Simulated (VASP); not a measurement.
**AlCo: elastic constants with PBEsol**

Crystal: AlCo.

```xyz
2
Lattice="2.8049 0.0000 0.0000 0.0000 2.8049 0.0000 0.0000 0.0000 2.8049" Properties=species:S:1:pos:R:3 pbc="T T T"
Al    0.0000    0.0000    0.0000
Co    1.4025    1.4025    1.4025
```

```yaml
Program: VASP 6.6.1
Task: elastic constants
Functional: PBEsol
Potentials_or_basis: VASP PAW PBE potentials, release 64 (Al, Co)
Cutoff: 600 eV
k_mesh: 16 × 16 × 16
Occupations: fermi-dirac, width 0.1 eV
Spin: no spin polarisation
Dipole_correction: no
Ions_in_elastic_constants: relaxed
Further_INCAR_settings: ALGO = Normal; EDIFF = 1e-08; NBANDS = 13; IBRION = 6; POTIM = 0.015; NSW = 1; ISIF = 3
```

| Quantity | Value |
| --- | --- |
| Elastic constants C11, C12, C44 | 329, 150, 161 GPa |
| Voigt bulk modulus | 210 GPa |
| Highest phonon frequency at Γ | 353 cm⁻¹ |

Phonon frequencies in cm⁻¹ (negative: imaginary):
| q point | frequencies |
| --- | --- |
| (0.000, 0.000, 0.000) | 0 0 0 353 353 353 |

Elastic tensor in Voigt notation (GPa, in the Cartesian axes of the cell as first typed):
```
329 150 150   0   0   0
150 329 150   0   0   0
150 150 329   0   0   0
  0   0   0 161   0   0
  0   0   0   0 161   0
  0   0   0   0   0 161
```

Clamped-ion elastic tensor (GPa):
```
329 150 150   0   0   0
150 329 150   0   0   0
150 150 329   0   0   0
  0   0   0 161   0   0
  0   0   0   0 161   0
  0   0   0   0   0 161
```

Run time: 59 min on 1 thread of AMD EPYC 7R43 64-Core Processor (Zen 3), on a shared host, peak memory 0.71 GiB.

Note on the elastic constants: the cell is under a pressure of 4.0 GPa, the mean of the first three numbers on OUTCAR's first "in kB" line. With IBRION = 6, VASP's tables follow a convention in which the nine constants of the upper-left block (C11, C12, …, C33) lack the cell's pressure, while stability, moduli and sound speeds follow from the slopes of stress against strain, which include it. So 4.0 GPa was added to those nine, and the others, such as C44, are unchanged. That makes C11 329 GPa in place of 325, and the Voigt bulk modulus 210 GPa in place of 206.

Caveat: the cell is under stress, which shifts elastic constants; the PAW data sets were made with another functional, which shifts forces and pressure a little; the run has no spin polarisation. Spin polarisation is off, so any magnetic state and its effect on volume and gap are missing.
